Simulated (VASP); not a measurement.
# SnSO in VASP: settings compared

Aim: see how the results for SnSO move with the level of theory and the settings. Levels: HSE06, PBEsol. Tasks: single point.

Program: VASP 6.6.1. These are calculated values, not measurements. Logs are shortened: lines on timing, memory, paths and dates and some standing lists are left out, and cuts for length are marked.

### 1 The cell of the first run

The cell holds a slab with vacuum, 3 atoms: a = 3.427 Å, b = 3.427 Å, c = 29.111 Å, α = 90.00°, β = 90.00°, γ = 120.00°.

### 2 Single point, HSE06

The input, POSCAR:

```
SnSO
1.0
    3.4272658752      0.0000000000      0.0000000000
   -1.7136329376      2.9680993135      0.0000000000
    0.0000000000      0.0000000000     29.1107887816
Sn O S
1 1 1
Direct
    0.0000000000      0.0000000000      0.3160354285
    0.3333333333      0.6666666667      0.3476726641
    0.6666666667      0.3333333333      0.2637830929
```

The input, INCAR.step1:

```
SYSTEM = SnSO
PREC = Accurate
ENCUT = 520
EDIFF = 1E-5
ISMEAR = 0
SIGMA = 0.01
LREAL = .False.
LASPH = .True.
NELM = 60
ALGO = Normal
ISIF = 2
LWAVE = .True.
LCHARG = .False.
LDIPOL = .True.
IDIPOL = 3
DIPOL = 0.5 0.5 0.309
NBANDS = 20
GGA = PE
```

The input, INCAR.step2:

```
SYSTEM = SnSO
PREC = Accurate
ENCUT = 520
EDIFF = 1E-6
ISMEAR = 0
SIGMA = 0.01
LREAL = .False.
LASPH = .True.
NELM = 60
ALGO = Normal
ISIF = 2
LWAVE = .False.
LCHARG = .False.
LDIPOL = .True.
IDIPOL = 3
DIPOL = 0.5 0.5 0.309
GGA = PE
LHFCALC = .True.
HFSCREEN = 0.2079
PRECFOCK = Normal
NBANDS = 20
ISTART = 1
```

The input, KPOINTS:

```
Automatic mesh
0
Gamma
  6 6 1
  0 0 0
```

Potentials or basis: VASP PAW PBE potentials, release 64 (Sn_d, O, S).

Started as:

```bash
cat potpaw_PBE.64/Sn_d/POTCAR potpaw_PBE.64/O/POTCAR potpaw_PBE.64/S/POTCAR > POTCAR
cp INCAR.step1 INCAR
mpirun -np 1 vasp_std > vasp.out
cp INCAR.step2 INCAR
mpirun -np 1 vasp_std > vasp.out
```

OUTCAR:

```text
SYSTEM = SnSO
   PREC = Accurate
   ENCUT = 520
   EDIFF = 1E-6
   ISMEAR = 0
   LREAL = .False.
   LASPH = .True.
   NELM = 60
   ISIF = 2
   GGA = PE
   LHFCALC = .True.
   HFSCREEN = 0.2079
   PRECFOCK = Normal
   ISTART = 1

 ion  position               nearest neighbor table
   1  0.000  0.000  0.316-   2 2.18   2 2.18   2 2.18   3 2.50   3 2.50   3 2.50
   2  0.333  0.667  0.348-   1 2.18   1 2.18   1 2.18
   3  0.667  0.333  0.264-   1 2.50   1 2.50   1 2.50

  LATTYP: Found a hexagonal cell.
 ALAT       =     3.4272658752
 C/A-ratio  =     8.4938810824

  Lattice vectors:

 A1 = (   3.4272658752,   0.0000000000,   0.0000000000)
 A2 = (  -1.7136329376,   2.9680993135,   0.0000000000)
 A3 = (   0.0000000000,   0.0000000000,  29.1107887816)

Analysis of symmetry for initial positions (statically):
=====================================================================
 Subroutine PRICEL returns:
 Original cell was already a primitive cell.

 Routine SETGRP: Setting up the symmetry group for a
 hexagonal supercell.

 Subroutine GETGRP returns: Found  6 space group operations
 (whereof  6 operations were pure point group operations)
 out of a pool of 24 trial point group operations.

The static configuration has the point symmetry C_3v.

Analysis of symmetry for dynamics (positions and initial velocities):
=====================================================================
 Subroutine PRICEL returns:
 Original cell was already a primitive cell.

 Routine SETGRP: Setting up the symmetry group for a
 hexagonal supercell.

 Subroutine GETGRP returns: Found  6 space group operations
 (whereof  6 operations were pure point group operations)
 out of a pool of 24 trial point group operations.

The dynamic configuration has the point symmetry C_3v.

 Subroutine INISYM returns: Found  6 space group operations
 (whereof  6 operations are pure point group operations),
 and found     1 'primitive' translations

----------------------------------------------------------------------------------------

                                     Primitive cell

  volume of cell :     296.1285

  direct lattice vectors                    reciprocal lattice vectors
[... 78 lines left out ...]
   ISYM   =      3    0-nonsym 1-usesym 2-fastsym
   POTIM  = 0.5000    time-step for ionic-motion
   TEBEG  =    0.0;   TEEND  =   0.0 temperature during run
   PSTRESS=    0.0 pullay stress
   NELECT =      26.0000    total number of electrons
   NUPDOWN=      -1.0000    fix difference up-down
   EMIN   =  10.00;   EMAX   =-10.00  energy-range for DOS
   EFERMI =   0.00;   METHOD = LEGACY
   ISMEAR =     0;   SIGMA  =   0.01  broadening in eV -4-tet -1-fermi 0-gaus
   EFERMI_NEDOS =   21; number of points for ismear=-14 and -15
   IALGO  =     38    algorithm
   IMIX   =      1    mixing-type and parameters
     AMIX     =   0.40;   BMIX     =  1.00
     AMIX_MAG =   1.60;   BMIX_MAG =  1.00
  volume/ion in A,a.u.               =      98.71       666.12
  Fermi-wavevector in a.u.,A,eV,Ry     =   0.727622  1.375006  7.203386  0.529434
  Thomas-Fermi vector in A             =   1.818892
   LORBIT       =      0    0 simple, 1 ext, 2 COOP (PROOUT), +10 PAW based schemes
   GGA     = PE    functional components
   LHFCALC =     T    Hartree Fock is set to
   PRECFOCK=normal    Normal, Fast or Accurate (Low or Medium for compatibility)
   ENCUT4O =  -1.0   cutoff for four orbital integrals eV
   NKREDX  =     1    reduce k-point grid by
   NKREDY  =     1    reduce k-point grid by
   NKREDZ  =     1    reduce k-point grid by
   AEXX    =    0.2500 exact exchange contribution
   HFSCREEN=    0.2079 screening length (either q_TF or 0.3 A-1)
   HFSCREENC=   0.2079 screening length for correlation (either q_TF or 0.3 A-1)
   ENCUTFOCK=  -1.0 apply spherical cutoff to Coloumb kernel
   IVDW    =     0    specifies the selected vdW correction
   LEPSILON=     F    determine dielectric tensor
   LRPA    =     F    only Hartree local field effects (RPA)
 non-spin polarized calculation
 Gauss-broadening in eV      SIGMA  =   0.01
  energy-cutoff  :      520.00
  volume of cell :      296.13
 maximum number of plane-waves:      8037
 NGX is ok and might be reduce to    28
  NGX = 20; NGY = 20; NGZ =180

 number of electron      26.0000004 magnetization

 dipolmoment           0.000000      0.000000      0.000341 electrons x Angstroem

 Free energy of the ion-electron system (eV)
  ---------------------------------------------------
  ext. energy  EPLUGINS =         0.00000000
  ---------------------------------------------------
  free energy    TOTEN  =       -19.07014653 eV

  energy without entropy =      -19.07014653  energy(sigma->0) =      -19.07014653

 E-fermi :  -4.7283     XC(G=0):  -1.8242

 val. band max:       -4.7906329288   @ k =   0.0000   0.0000   0.0000
 cond. band min:      -3.0209174753   @ k =   0.0000   0.0000   0.0000
 fundamental gap:      1.7697154535
 Fermi energy:        -4.7282522782

 k-point     1 :       0.0000    0.0000    0.0000
  band No.  band energies     occupation
      1     -28.0969      2.00000
      2     -28.0393      2.00000
      3     -28.0393      2.00000
      4     -27.9115      2.00000
      5     -27.9115      2.00000
      6     -25.1510      2.00000
[... 150 lines left out ...]
     19       6.2700      0.00000
     20       6.5891      0.00000

------------------------ aborting loop because EDIFF is reached ----------------------------------------

 vacuum level on the upper side and lower side of the slab       (xc-potential included)        -0.029        -0.004

  FORCE on cell =-STRESS in cart. coord.  units (eV):
  Direction    XX          YY          ZZ          XY          YZ          ZX
  --------------------------------------------------------------------------------------
  -------------------------------------------------------------------------------------
  Total       -0.4486346     -0.4486346     -0.4284465      0.0000000      0.0000000     -0.0000000
  in kB       -2.4272983     -2.4272983     -2.3180724      0.0000000      0.0000000     -0.0000000
  external PRESSURE =      -2.3908897 kB  Pullay stress =       0.0000000 kB

 VOLUME and BASIS-vectors are now :
 -----------------------------------------------------------------------------
  energy-cutoff  :      520.00
  volume of cell :      296.13
      direct lattice vectors                 reciprocal lattice vectors
     3.427265875  0.000000000  0.000000000     0.291777772  0.168457975  0.000000000
    -1.713632938  2.968099313  0.000000000     0.000000000  0.336915950  0.000000000
     0.000000000  0.000000000 29.110788782     0.000000000  0.000000000  0.034351525

 POSITION                                       TOTAL-FORCE (eV/Angst)
 -----------------------------------------------------------------------------------
      0.00000      0.00000      9.20004         0.000000     -0.000000     -0.097353
     -0.00000      1.97873     10.12103        -0.000000      0.000000     -0.100565
      1.71363      0.98937      7.67893        -0.000000      0.000000      0.197919
 -----------------------------------------------------------------------------------
    total drift:                               -0.000007      0.000004     -0.000884

  FREE ENERGIE OF THE ION-ELECTRON SYSTEM (eV)
  ---------------------------------------------------
  free  energy   TOTEN  =       -19.0701465299 eV

  energy  without entropy=      -19.0701465299  energy(sigma->0) =      -19.07014653

 vacuum level on the upper side and lower side of the slab         2.064         2.091
```

OSZICAR.step1:

```text
N       E                     dE             d eps       ncg     rms          rms(c)
DAV:   1     0.222971647854E+03    0.22297E+03   -0.10868E+04   312   0.103E+03
DAV:   2     0.154932976107E+02   -0.20748E+03   -0.19979E+03   380   0.245E+02
DAV:   3    -0.161738038579E+02   -0.31667E+02   -0.31540E+02   364   0.114E+02
DAV:   4    -0.171501595302E+02   -0.97636E+00   -0.97545E+00   400   0.246E+01
DAV:   5    -0.171677374830E+02   -0.17578E-01   -0.17576E-01   400   0.330E+00    0.108E+01
DAV:   6    -0.153465078282E+02    0.18212E+01   -0.10256E+01   388   0.421E+01    0.579E+00
DAV:   7    -0.151906583601E+02    0.15585E+00   -0.20263E+00   324   0.926E+00    0.389E+00
DAV:   8    -0.151851346861E+02    0.55237E-02   -0.39970E-01   332   0.415E+00    0.978E-01
DAV:   9    -0.151833949604E+02    0.17397E-02   -0.38875E-02   384   0.144E+00    0.589E-01
DAV:  10    -0.151829465450E+02    0.44842E-03   -0.66821E-03   364   0.617E-01    0.215E-01
DAV:  11    -0.151829426814E+02    0.38635E-05   -0.80323E-04   356   0.183E-01    0.963E-02
DAV:  12    -0.151830178199E+02   -0.75138E-04   -0.16271E-04   320   0.995E-02    0.339E-02
DAV:  13    -0.151830479880E+02   -0.30168E-04   -0.36944E-05   336   0.480E-02    0.237E-02
DAV:  14    -0.151831813266E+02   -0.13334E-03   -0.32025E-05   296   0.298E-02    0.122E-02
DAV:  15    -0.151832303685E+02   -0.49042E-04   -0.43347E-06   300   0.131E-02    0.704E-03
DAV:  16    -0.151833422574E+02   -0.11189E-03   -0.11716E-05   284   0.146E-02    0.886E-03
DAV:  17    -0.151833501416E+02   -0.78842E-05   -0.15791E-06   320   0.628E-03
   1 F= -.15183350E+02 E0= -.15183350E+02  d E =-.777585E-22
```

It took 59 min on 1 thread of Intel Xeon 8259CL, shared host; peak memory 0.61 GiB.

Results:

| Property | Result |
| --- | --- |
| Free energy | -19.0701 eV |
| Largest force | 0.198 eV/Å |
| Band gap on the k mesh | 1.77 eV |

Forces on the atoms (eV/Å):
```
Sn   0.000  0.000 -0.097
O    0.000  0.000 -0.101
S    0.000  0.000  0.198
```

Caveat: the PAW data sets were made with another functional, which shifts forces and pressure a little; spin-orbit coupling is left out, which moves the levels of the heavy elements.

### 3 Single point, PBEsol

The input, INCAR:

```
  PREC = Accurate
  ENCUT = 520
  EDIFF = 1E-6
  ISMEAR = 0
  SIGMA = 0.01
  LREAL = False
  LASPH = True
  NELM = 120
  ALGO = Normal
  ISIF = 2
  LWAVE = False
  LCHARG = False
  LDIPOL = True
  IDIPOL = 3
  DIPOL = 0.5 0.5 0.309
  GGA = PS
  NBANDS = 20
  GGA_COMPAT = False
  NELMDL = -8
```

The input, KPOINTS:

```
regular mesh
0
Gamma
  6 6 1
```

POSCAR is that of step 2.

Potentials or basis: VASP PAW PBE potentials, release 64 (Sn_d, O, S).

Started as:

```bash
cat potpaw_PBE.64/Sn_d/POTCAR potpaw_PBE.64/O/POTCAR potpaw_PBE.64/S/POTCAR > POTCAR
mpirun -np 1 vasp_std > vasp.out
```

OUTCAR:

```text
PREC = Accurate
   ENCUT = 520
   EDIFF = 1E-6
   ISMEAR = 0
   LREAL = False
   LASPH = True
   NELM = 120
   ISIF = 2
   GGA = PS
   NELMDL = -8

 ion  position               nearest neighbor table
   1  0.000  0.000  0.316-   2 2.18   2 2.18   2 2.18   3 2.50   3 2.50   3 2.50
   2  0.333  0.667  0.348-   1 2.18   1 2.18   1 2.18
   3  0.667  0.333  0.264-   1 2.50   1 2.50   1 2.50

  LATTYP: Found a hexagonal cell.
 ALAT       =     3.4272658752
 C/A-ratio  =     8.4938810824

  Lattice vectors:

 A1 = (   3.4272658752,   0.0000000000,   0.0000000000)
 A2 = (  -1.7136329376,   2.9680993135,   0.0000000000)
 A3 = (   0.0000000000,   0.0000000000,  29.1107887816)

[... 338 lines left out ...]
  -------------------------------------------------------------------------------------
  Total        0.0312626      0.0312626      0.2012251      0.0000000     -0.0000000      0.0000000
  in kB        0.1691438      0.1691438      1.0887109      0.0000000     -0.0000000      0.0000000
  external PRESSURE =       0.4756662 kB  Pullay stress =       0.0000000 kB

 VOLUME and BASIS-vectors are now :
 -----------------------------------------------------------------------------
  energy-cutoff  :      520.00
  volume of cell :      296.13
      direct lattice vectors                 reciprocal lattice vectors
     3.427265875  0.000000000  0.000000000     0.291777772  0.168457975  0.000000000
    -1.713632938  2.968099313  0.000000000     0.000000000  0.336915950  0.000000000
     0.000000000  0.000000000 29.110788782     0.000000000  0.000000000  0.034351525

 POSITION                                       TOTAL-FORCE (eV/Angst)
 -----------------------------------------------------------------------------------
      0.00000      0.00000      9.20004        -0.000000      0.000000     -0.108962
     -0.00000      1.97873     10.12103         0.000000      0.000000      0.168365
      1.71363      0.98937      7.67893        -0.000000      0.000000     -0.059403
 -----------------------------------------------------------------------------------
    total drift:                                0.000000     -0.000000     -0.000171

  FREE ENERGIE OF THE ION-ELECTRON SYSTEM (eV)
  ---------------------------------------------------
  free  energy   TOTEN  =       -16.2589982069 eV

  energy  without entropy=      -16.2589982069  energy(sigma->0) =      -16.25899821

 vacuum level on the upper side and lower side of the slab         2.105         2.054
```

stdout:

```text
POSCAR found type information on POSCAR SnO S
 POSCAR found :  3 types and       3 ions
 scaLAPACK will be used
 -----------------------------------------------------------------------------
|                                                                             |
|                                                                             |
|     You enforced a specific xc type in the INCAR file but a different       |
|     I HOPE YOU KNOW WHAT YOU ARE DOING!                                     |
|                                                                             |
 -----------------------------------------------------------------------------

 LDA part: xc-table for (Slater+PW92), standard interpolation
 POSCAR, INCAR and KPOINTS ok, starting setup
 FFT: planning ... GRIDC
 FFT: planning ... GRID_SOFT
 FFT: planning ... GRID
 WAVECAR not read
 entering main loop
```

It took 2 min on 1 thread of Intel Xeon 8481C, shared host; peak memory 0.44 GiB.

Results:

```
Free energy            : -16.2590 eV
Largest force          : 0.168 eV/Å
Band gap on the k mesh : 0.81 eV
```

Forces on the atoms (eV/Å):
```
Sn   0.000  0.000 -0.109
O    0.000  0.000  0.168
S    0.000  0.000 -0.059
```

Caveat: the PAW data sets were made with another functional, which shifts forces and pressure a little; spin-orbit coupling is left out, which moves the levels of the heavy elements.
